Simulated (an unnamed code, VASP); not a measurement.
## Two plane-wave programs on Fe

```
CELL_PARAMETERS angstrom
2.45202 0.00000 0.00000
-0.81734 2.31179 0.00000
0.00000 0.00000 20.00410
ATOMIC_POSITIONS crystal
Fe 0.00000 0.00000 0.39907
Fe 0.50000 0.50000 0.50000
Fe 0.00000 0.00000 0.60093
```

Alike in both runs: functional PBE; k mesh 17 × 17 × 1; occupations fermi-dirac, width 0.1 eV; collinear spin.

The unnamed code relaxed the structure, and its values are those at the end. VASP's run is a single point on that final structure, the one shown.

```csv
,VASP,unnamed code
version,VASP 6.6.1,unnamed code
potentials or method,"VASP PAW PBE potentials, release 64 (Fe)","PAW with the unnamed code's default frozen-core files, scalar-relativistic"
plane-wave cutoff (eV),520,420
valence electrons in the cell,24,48
```

|  | VASP | unnamed code | unnamed code less VASP |
| --- | --- | --- | --- |
| rms of the force components (eV/Å) | 0.004 | 0.001 | -0.0037 |
| net moment per atom (μB) | 2.57 | 2.56 | -0.012 |
| size of the moment on the site where the two differ most (μB) | 2.41 | 2.44 | +0.030 |

Site moments also hang on the region over which each program counts them. VASP's potentials hold 24 valence electrons a cell and the unnamed code's 48, so a difference there can come from the potentials and not from the codes. The unnamed code's warnings: stress scf threshold loose, xc potential rough in thin density.

Run times:

- unnamed code: 165 s of wall time on 2 threads of an Arm Neoverse V1, started by `dft run input.yaml --threads 2 --pin off --max-ram 6144MiB --backend cpu --events-out ev --progress --plain --runs-dir out`.

Each time is that of a single run on a shared host, so it is rough. The unnamed code's time covers its whole relaxation, of 4 steps. The unnamed code was a development build.
